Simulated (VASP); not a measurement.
# CaCdO4: single point with r2SCAN

The system is CaCdO4.

```xyz
12
Lattice="5.2950 0.0029 -0.0019 0.0033 6.1676 0.0067 -0.1435 0.0058 5.3284" Properties=species:S:1:pos:R:3 pbc="T T T"
Ca    5.1323    1.7998    1.6174
Ca   -0.2477    4.3168    4.2980
Cd    2.3790    2.5612    4.1866
Cd    2.4807    4.1647    1.5343
O     1.0448    3.2208    2.8530
O     3.8514    3.0577    0.2643
O     3.7836    3.0764    2.8915
O     1.0030    2.9254    5.5472
O     0.4265    0.2380    3.3811
O     4.4735    0.0052    2.9941
O     5.2473    5.6926    0.9612
O     1.1853    6.0078    1.3566
```

```yaml
Program: VASP 6.6.1
Task: single point
Functional: r2SCAN
Potentials_or_basis: VASP PAW PBE potentials, release 64 (Ca_sv, Cd, O)
Cutoff: 520 eV
k_mesh: 4 × 3 × 4, shifted
Occupations: gaussian, width 0.0454 eV
Spin: no spin polarisation
Dipole_correction: no
Further_INCAR_settings: ALGO = Normal; EDIFF = 1e-06; NBANDS = 58
```

- Pressure: 11.5 GPa
- Largest force: 0.632 eV/Å
- Band gap on the k mesh: zero (bands 46 and 47 overlap by 0.32 eV)

Forces on the atoms (eV/Å):
```
Ca  -0.020 -0.045 -0.020
Ca  -0.003  0.083  0.041
Cd  -0.005 -0.399 -0.036
Cd   0.016  0.198 -0.038
O   -0.202  0.053 -0.122
O    0.191  0.027  0.139
O    0.242  0.041 -0.142
O   -0.215  0.024  0.179
O    0.587  0.123  0.197
O   -0.597 -0.099 -0.182
O   -0.527 -0.153 -0.173
O    0.533  0.148  0.157
```

Stress tensor (GPa, compression positive):
```
13.73  0.10 -0.35
 0.10  6.47 -1.38
-0.35 -1.38 14.31
```

Levels at points of the mesh, in eV from the Fermi level:
| k point | band 44 | band 45 | band 46 | band 47 | band 48 | band 49 |
| --- | --- | --- | --- | --- | --- | --- |
| (0.12, 0.00, 0.00) | -0.57 | -0.25 | 0.05 | 0.82 | 0.97 | 3.03 |

It took 8.7 min on 1 thread of Intel(R) Xeon(R) 6975P-C (Granite Rapids), on a shared host, peak memory 0.41 GiB.

Caveat: the cell stands under pressure; semilocal functionals underestimate gaps, so a narrow gap can read as zero; the PAW data sets were made with another functional, which shifts forces and pressure a little.
